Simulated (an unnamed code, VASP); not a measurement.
# Pt2F: VASP beside the unnamed code

```
Pt F
1.0
     3.41044    0.00000    0.00000
    -1.70522    2.95353    0.00000
     0.00000    0.00000    4.43011
Pt F
2 1
Cartesian
  0.0000 1.9690 2.2151
  1.7052 0.9845 2.2151
  0.0000 0.0000 0.0000
```

Alike in both runs: task relaxation of cell and atoms; functional PBE; k mesh 6 × 6 × 4; occupations gaussian, width 0.1 eV; no spin polarisation.

```csv
,VASP,unnamed code
version,VASP 6.6.1,unnamed code
potentials or method,"VASP PAW PBE potentials, release 64 (Pt, F)","scalar-relativistic, plane waves, PAW"
plane-wave cutoff (eV),600,420
valence electrons in the cell,27,43
```

|  | VASP | unnamed code | unnamed code less VASP |
| --- | --- | --- | --- |
| gap on the k mesh at the Fermi level, each at its own relaxed structure (eV) | none | none | - |
| relaxed volume (Å³/atom) | 14.45 | 14.75 | +0.304 |
| relaxed length of the cell vector where the two differ most in proportion (Å) | 4.386 | 4.440 | +0.0534 |

A gap of «none» marks a metal or a gap that the smearing closes. VASP's potentials hold 27 valence electrons a cell and the unnamed code's 43, so a difference there can come from the potentials and not from the codes.

Spin-orbit coupling is off throughout.

How long it took:

|  | VASP | unnamed code |
| --- | --- | --- |
| wall time | not given | 62 s |
| run on | 1 core | 1 thread |
| processor | Intel Xeon Platinum 8259CL (Skylake/Cascade Lake) | Arm Neoverse N1 |
| launch command | `mpirun -np 1 vasp_std > vasp.out` | `dft run input.yaml --threads 1 --pin off --max-ram 2048MiB --backend cpu --events-out ev --progress --plain --runs-dir out` |

Each time is that of a single run on a shared host, so it is rough. The unnamed code's time covers its whole relaxation, of 22 steps. The unnamed code was a development build.
